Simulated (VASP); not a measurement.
The system is F.

```
F
1.0
     2.75000   -1.64000    0.00000
     2.75000    1.64000    0.00000
    -1.53472    0.00000    7.11639
F
4
Direct
  0.96800 0.60200 0.09970
  0.39800 0.03200 0.40030
  0.03200 0.39800 0.90030
  0.60200 0.96800 0.59970
```

Base run:

| Quantity | Value |
| --- | --- |
| Program | VASP 6.6.1 |
| Functional | r2SCAN |
| Potentials or basis | VASP PAW PBE potentials, release 64 (F) |
| Cutoff | 520 eV |
| k mesh | 10 × 10 × 4 |
| Occupations | gaussian, width 0.02 eV |
| Spin | no spin polarisation |

Its results: band gap on the k mesh 2.73 eV; pressure -6.5 GPa; largest force 2.172 eV/Å.

Task: After a change of settings the same cell gave: band gap on the k mesh 2.91 eV (least direct gap 2.93 eV); pressure -6.5 GPa; largest force 2.172 eV/Å. Which change was it?
A. k mesh from 10 × 10 × 4 to 6 × 6 × 2; further incar settings from ALGO = Normal; EDIFF = 1e-06; NBANDS = 22 to ALGO = Normal; EDIFF = 1e-07; NBANDS = 22
B. k mesh from 10 × 10 × 4, through Γ to 4 × 4 × 2, shifted
C. k mesh from 10 × 10 × 4 to 2 × 2 × 1; further incar settings from ALGO = Normal; EDIFF = 1e-06; NBANDS = 22 to ALGO = Normal; EDIFF = 1e-07; NBANDS = 22
D. k mesh from 10 × 10 × 4 to 8 × 8 × 4

Result: B.

Caveats: some runs use coarse meshes; the PAW data sets were made with another functional, which shifts forces and pressure a little; the stress differs along the axes, from -16 to -1 GPa (at least some runs); a shifted mesh leaves out Γ, where band edges can lie (at least some runs).

Run times: 12 timed runs behind this (r2SCAN single point; inputs of 4 atoms) took 9.6 s to 3 min of wall time each (median 47 s), on one MPI rank of Intel Xeon 6975P-C (Granite Rapids). Launch command of the longest: `mpirun -np 1 vasp_std > vasp.out`. The hosts were shared, so the times are rough.
